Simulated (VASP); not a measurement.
# W (Fm-3m) in VASP: further runs, part 2 of 2

VASP 6.6.1. Earlier steps stand in the parts before.

## (3) Elastic constants, PBEsol

This run uses another cell than the first one, of 14.52 Å³/atom, 0.890 times its volume.

Input file INCAR:

```
  PREC = Accurate
  ENCUT = 600
  EDIFF = 1E-8
  ISMEAR = -1
  SIGMA = 0.15
  LREAL = False
  LASPH = True
  NELM = 100
  ALGO = Fast
  ISIF = 3
  LWAVE = False
  LCHARG = False
  GGA = PS
  NBANDS = 13
  IBRION = 6
  NFREE = 2
  POTIM = 0.015
  NSW = 1
```

Input file KPOINTS:

```
regular mesh
0
Gamma
  20 20 20
```

Input file POSCAR:

```
W
1.0
    0.0000000000      1.9363553662      1.9363553662
    1.9363553662      0.0000000000      1.9363553662
    1.9363553662      1.9363553662      0.0000000000
W
1
Direct
    0.0000000000      0.0000000000      0.0000000000
```

Potentials or basis: VASP PAW PBE potentials, release 64 (W_sv).

Run with:

```
$ cat potpaw_PBE.64/W_sv/POTCAR > POTCAR
$ mpirun -np 1 vasp_std > vasp.out
```

OUTCAR:

```text
PREC = Accurate
   ENCUT = 600
   EDIFF = 1E-8
   ISMEAR = -1
   LREAL = False
   LASPH = True
   NELM = 100
   ISIF = 3
   GGA = PS
   IBRION = 6
   NFREE = 2
   POTIM = 0.015
   NSW = 1

 ion  position               nearest neighbor table
   1  0.000  0.000  0.000-

  LATTYP: Found a face centered cubic cell.
 ALAT       =     3.8727107324

  Lattice vectors:

 A1 = (   0.0000000000,   1.9363553662,   1.9363553662)
 A2 = (   1.9363553662,   0.0000000000,   1.9363553662)
 A3 = (   1.9363553662,   1.9363553662,   0.0000000000)

Analysis of symmetry for initial positions (statically):
=====================================================================
 Subroutine PRICEL returns:
 Original cell was already a primitive cell.

 Routine SETGRP: Setting up the symmetry group for a
 face centered cubic supercell.

 Subroutine GETGRP returns: Found 48 space group operations
 (whereof 48 operations were pure point group operations)
 out of a pool of 48 trial point group operations.

The static configuration has the point symmetry O_h .

Analysis of symmetry for dynamics (positions and initial velocities):
=====================================================================
 Subroutine PRICEL returns:
 Original cell was already a primitive cell.

 Routine SETGRP: Setting up the symmetry group for a
 face centered cubic supercell.

 Subroutine GETGRP returns: Found 48 space group operations
 (whereof 48 operations were pure point group operations)
 out of a pool of 48 trial point group operations.

The dynamic configuration has the point symmetry O_h .

 Subroutine INISYM returns: Found 48 space group operations
 (whereof 48 operations are pure point group operations),
 and found     1 'primitive' translations

----------------------------------------------------------------------------------------

                                     Primitive cell

  volume of cell :      14.5206

  direct lattice vectors                    reciprocal lattice vectors
     0.000000000  1.936355366  1.936355366    -0.258217065  0.258217065  0.258217065
     1.936355366  0.000000000  1.936355366     0.258217065 -0.258217065  0.258217065
     1.936355366  1.936355366  0.000000000     0.258217065  0.258217065 -0.258217065

  length of vectors
     2.738420020  2.738420020  2.738420020     0.447245076  0.447245076  0.447245076

  position of ions in fractional coordinates (direct lattice)
     0.000000000  0.000000000  0.000000000

  ion indices of the primitive-cell ions
   primitive index   ion index
                 1           1

----------------------------------------------------------------------------------------

 KPOINTS: regular mesh

[... 219 lines left out ...]

[... ionic steps 4 to 12 ...]

--------------------------------------- Ionic step       13  -------------------------------------------

 number of electron      14.0000001 magnetization

------------------------ aborting loop because EDIFF is reached ----------------------------------------
[... 65 lines left out ...]
--------------------------------------- Ionic step       15  -------------------------------------------

 number of electron      14.0000001 magnetization

 Free energy of the ion-electron system (eV)
  ---------------------------------------------------
  ext. energy  EPLUGINS =         0.00000000
  ---------------------------------------------------
  free energy    TOTEN  =       -13.19418540 eV

  energy without entropy =      -13.11834935  energy(sigma->0) =      -13.15626738

 E-fermi :  12.0952     XC(G=0): -14.2518

 val. band max:       12.0862026903   @ k =  -0.4500   0.3500   0.0500
 cond. band min:      12.1268859034   @ k =  -0.4000   0.1500   0.0500
 fundamental gap:      0.0406832131
 Fermi energy:        12.0952369894

 k-point     1 :       0.0000    0.0000    0.0000
  band No.  band energies     occupation
      1     -61.3348      2.00000
      2     -24.7629      2.00000
      3     -24.7629      2.00000
      4     -24.7629      2.00000
      5       2.4476      2.00000
      6      11.3377      1.98727
      7      11.3377      1.98727
      8      11.3377      1.98727
      9      15.0479      0.00000
     10      15.0479      0.00000
     11      25.0299      0.00000
     12      30.8426      0.00000
     13      30.8426      0.00000
[... 354 lines left out ...]
  band No.  band energies     occupation
      1     -61.1786      2.00000
      2     -26.2163      2.00000
      3     -25.0009      2.00000
      4     -24.9414      2.00000
      5       5.8425      2.00000
      6      11.2165      1.99431
      7      11.4116      1.97924
      8      11.4290      1.97671
      9      16.3078      0.00000
     10      17.3903      0.00000
     11      24.3116      0.00000
     12      28.3416      0.00000
     13      33.8320      0.00000

 [... further k-points ...]
[... 5 lines left out ...]
  --------------------------------------------------------------------------------------
  -------------------------------------------------------------------------------------
  Total        3.2969007      3.2969007      3.2969007     -0.0000000      0.0000000      0.0000000
  in kB      363.7736724    363.7736724    363.7736724     -0.0000000      0.0000000      0.0000000
  external PRESSURE =     363.7736724 kB  Pullay stress =       0.0000000 kB
[... 16 lines left out ...]
  FREE ENERGIE OF THE ION-ELECTRON SYSTEM (eV)
  ---------------------------------------------------
  free  energy   TOTEN  =       -13.1941854030 eV

  energy  without entropy=      -13.1183493484  energy(sigma->0) =      -13.15626738

 INTERNAL STRAIN TENSORS FROM STRAINED CELLS
 ============================================

 INTERNAL STRAIN TENSOR FOR ION    1 for displacements in x,y,z  (eV/Angst):
          X           Y           Z          XY          YZ          ZX
  --------------------------------------------------------------------------------
  x     0.00000    -0.00000     0.00000     0.00000     0.00000     0.00000
  y    -0.00000     0.00000    -0.00000     0.00000     0.00000     0.00000
  z    -0.00000     0.00000    -0.00000     0.00000     0.00000    -0.00000

 INTERNAL STRAIN TENSORS FROM DISPLACED ATOMS
 ============================================

 INTERNAL STRAIN TENSOR FOR ION    1 for displacements in x,y,z  (eV/Angst):
          X           Y           Z          XY          YZ          ZX
  --------------------------------------------------------------------------------
  x     0.00000     0.00000     0.00000     0.00000     0.00000     0.00000
  y     0.00000     0.00000     0.00000     0.00000     0.00000     0.00000
  z     0.00000     0.00000     0.00000     0.00000     0.00000     0.00000

 Eigenvectors and eigenvalues of the dynamical matrix
 ----------------------------------------------------

   1 f  =    0.000000 THz     0.000000 2PiTHz    0.000000 cm-1     0.000000 meV
             X         Y         Z           dx          dy          dz
      0.000000  0.000000  0.000000     0.993884   -0.110432    0.000000

   2 f  =    0.000000 THz     0.000000 2PiTHz    0.000000 cm-1     0.000000 meV
             X         Y         Z           dx          dy          dz
      0.000000  0.000000  0.000000     0.000000    0.000000    1.000000

   3 f  =    0.000000 THz     0.000000 2PiTHz    0.000000 cm-1     0.000000 meV
             X         Y         Z           dx          dy          dz
      0.000000  0.000000  0.000000    -0.110432   -0.993884    0.000000

--------------------------------------------------------------------------------------------------------

 ELASTIC MODULI CONTR FROM IONIC RELAXATION (kBar)
 Direction    XX          YY          ZZ          XY          YZ          ZX
 --------------------------------------------------------------------------------
 XX           0.0000      0.0000      0.0000      0.0000      0.0000      0.0000
 YY           0.0000      0.0000      0.0000      0.0000      0.0000      0.0000
 ZZ           0.0000      0.0000      0.0000      0.0000      0.0000      0.0000
 XY           0.0000      0.0000      0.0000      0.0000      0.0000      0.0000
 YZ           0.0000      0.0000      0.0000      0.0000      0.0000      0.0000
 ZX           0.0000      0.0000      0.0000      0.0000      0.0000      0.0000
 --------------------------------------------------------------------------------

 TOTAL ELASTIC MODULI (kBar)
 Direction    XX          YY          ZZ          XY          YZ          ZX
 --------------------------------------------------------------------------------
 XX        1974.7687   5046.1080   5046.1080      0.0000      0.0000      0.0000
 YY        5046.1080   1974.7687   5046.1080      0.0000     -0.0000     -0.0000
 ZZ        5046.1080   5046.1080   1974.7687      0.0000     -0.0000     -0.0000
 XY           0.0000      0.0000      0.0000   -439.2448      0.0000     -0.0000
 YZ           0.0000     -0.0000     -0.0000      0.0000   -439.2448      0.0000
 ZX           0.0000     -0.0000     -0.0000     -0.0000      0.0000   -439.2448
 --------------------------------------------------------------------------------
```

OSZICAR:

```text
N       E                     dE             d eps       ncg     rms          rms(c)
DAV:   1     0.905460332326E+02    0.90546E+02   -0.80491E+03  6680   0.136E+03
DAV:   2    -0.119754352209E+02   -0.10252E+03   -0.98550E+02  7351   0.342E+02
DAV:   3    -0.137592677270E+02   -0.17838E+01   -0.17754E+01  7351   0.424E+01
[... 202 lines left out ...]
RMM:   6    -0.131941848010E+02   -0.19370E-05   -0.19820E-05  7197   0.536E-02    0.168E-03
RMM:   7    -0.131941852714E+02   -0.47040E-06   -0.49788E-06  6855   0.253E-02    0.326E-04
RMM:   8    -0.131941853724E+02   -0.10102E-06   -0.98514E-07  6445   0.112E-02    0.946E-05
RMM:   9    -0.131941853963E+02   -0.23899E-07   -0.27619E-07  5422   0.558E-03    0.328E-05
RMM:  10    -0.131941854030E+02   -0.66525E-08   -0.59850E-08  4769   0.264E-03
  15 F= -.13194185E+02 E0= -.13156267E+02  d E =-.758361E-01
```

stdout:

```text
POSCAR found type information on POSCAR W
 POSCAR found :  1 types and       1 ions
 scaLAPACK will be used
 -----------------------------------------------------------------------------
|                                                                             |
|                                                                             |
|     You enforced a specific xc type in the INCAR file but a different       |
|     I HOPE YOU KNOW WHAT YOU ARE DOING!                                     |
|                                                                             |
 -----------------------------------------------------------------------------

 LDA part: xc-table for (Slater+PW92), standard interpolation
 POSCAR, INCAR and KPOINTS ok, starting setup
 FFT: planning ... GRIDC
 FFT: planning ... GRID_SOFT
 FFT: planning ... GRID
 WAVECAR not read
 entering main loop
 Found     1 degrees of freedom:
 Adding 6 more for cell shape distortion
 Finite differences POTIM= 0.01500 DOF=   7
 bond charge predicted
 Finite differences progress:
 bond charge predicted
 Finite differences progress:
 bond charge predicted
 Finite differences progress:
 bond charge predicted
 Finite differences progress:
 bond charge predicted
 Finite differences progress:
 bond charge predicted
 Finite differences progress:
 bond charge predicted
 Finite differences progress:
 bond charge predicted
 Finite differences progress:
 bond charge predicted
 Finite differences progress:
 bond charge predicted
 Finite differences progress:
 bond charge predicted
 Finite differences progress:
 bond charge predicted
 Finite differences progress:
 bond charge predicted
 Finite differences progress:
 bond charge predicted
 Finite differences progress:
```

Wall time 20 min (1 thread of Intel Xeon 6975P-C (Granite Rapids), shared host); peak memory 0.92 GiB.

Results:

* Elastic constants C11, C12, C44: 234, 541, -44 GPa
* Voigt bulk modulus: 439 GPa

Elastic tensor in Voigt notation (GPa, in the Cartesian axes of the cell as first typed):
```
234 541 541   0   0   0
541 234 541   0   0   0
541 541 234   0   0   0
  0   0   0 -44   0   0
  0   0   0   0 -44   0
  0   0   0   0   0 -44
```

Clamped-ion elastic tensor (GPa):
```
234 541 541   0   0   0
541 234 541   0   0   0
541 541 234   0   0   0
  0   0   0 -44   0   0
  0   0   0   0 -44   0
  0   0   0   0   0 -44
```

Pressure term: the cell is under a pressure of 36.4 GPa, the mean of the first three numbers on the first "in kB" line of OUTCAR. That line isn't among those quoted here. VASP's IBRION = 6 tables leave the pressure out of the nine constants of the upper-left block (C11, C12, …, C33). This is a convention, and it matters only for a stressed cell: the moduli and the test of stability need the slopes of stress against strain, which include it. So 36.4 GPa was added to those nine, and the others, such as C44, are unchanged. That makes C11 234 GPa in place of 197, and the Voigt bulk modulus 439 GPa in place of 402. The table in the OUTCAR excerpt is as VASP printed it.

Caveat: the cell is under stress, which shifts elastic constants; the elastic tensor has a negative eigenvalue, so either the cell is unstable as it stands or the mesh is too thin; the PAW data sets were made with another functional, which shifts forces and pressure a little; spin-orbit coupling is left out, which moves the levels of the heavy elements.

## (4) Elastic constants, PBEsol

This run uses another cell than the first one, of 15.64 Å³/atom, 0.959 times its volume.

Input file INCAR:

```
SYSTEM = W
ALGO     = Normal         ! electronic algorithm
EDIFF    = 1E-8           ! SCF threshold, eV
ENCUT    = 600            ! plane-wave cutoff, eV
GGA      = PS             ! functional
IBRION   = 6              ! ionic algorithm
ISIF     = 3              ! what is computed and relaxed
ISMEAR   = -1             ! smearing method
LASPH    = .True.         ! aspherical terms in the spheres
LCHARG   = .True.         ! write CHGCAR
LREAL    = .False.        ! projectors in reciprocal space
LWAVE    = .False.        ! write WAVECAR
NELM     = 60             ! most SCF steps
NFREE    = 2            
NSW      = 1              ! ionic steps
POTIM    = 0.015          ! step
PREC     = Accurate       ! precision mode
SIGMA    = 0.15           ! smearing width, eV
```

Input file KPOINTS:

```
k-points
0
Gamma
  20 20 20
  0 0 0
```

Input file POSCAR:

```
W
1.0
    0.0000000000      1.9850561180      1.9850561180
    1.9850561180      0.0000000000      1.9850561180
    1.9850561180      1.9850561180      0.0000000000
W
1
Direct
    0.0000000000      0.0000000000      0.0000000000
```

Run with:

```
$ cat potpaw_PBE.64/W_sv/POTCAR > POTCAR
$ mpirun -np 1 vasp_std > vasp.out
```

It took 11 min on 1 thread of Intel Xeon 6975P-C (Granite Rapids), shared host; peak memory 0.85 GiB.

The run converged. Its results:

```yaml
Elastic_constants_C11_C12_C44: 142, 428, -72 GPa
Voigt_bulk_modulus: 332 GPa
```

Elastic tensor in Voigt notation (GPa, in the Cartesian axes of the cell as first typed):
```
142 428 428   0   0   0
428 142 428   0   0   0
428 428 142   0   0   0
  0   0   0 -72   0   0
  0   0   0   0 -72   0
  0   0   0   0   0 -72
```

Clamped-ion elastic tensor (GPa):
```
142 428 428   0   0   0
428 142 428   0   0   0
428 428 142   0   0   0
  0   0   0 -72   0   0
  0   0   0   0 -72   0
  0   0   0   0   0 -72
```

Pressure term: here the cell is under a pressure of 7.8 GPa, so 7.8 GPa was added to the nine constants of the upper-left block (C11, C12, …, C33). That makes C11 142 GPa in place of 134, and the Voigt bulk modulus 332 GPa in place of 324.

Caveat: the cell is under stress, which shifts elastic constants; the elastic tensor has a negative eigenvalue, so either the cell is unstable as it stands or the mesh is too thin; the PAW data sets were made with another functional, which shifts forces and pressure a little; spin-orbit coupling is left out, which moves the levels of the heavy elements.
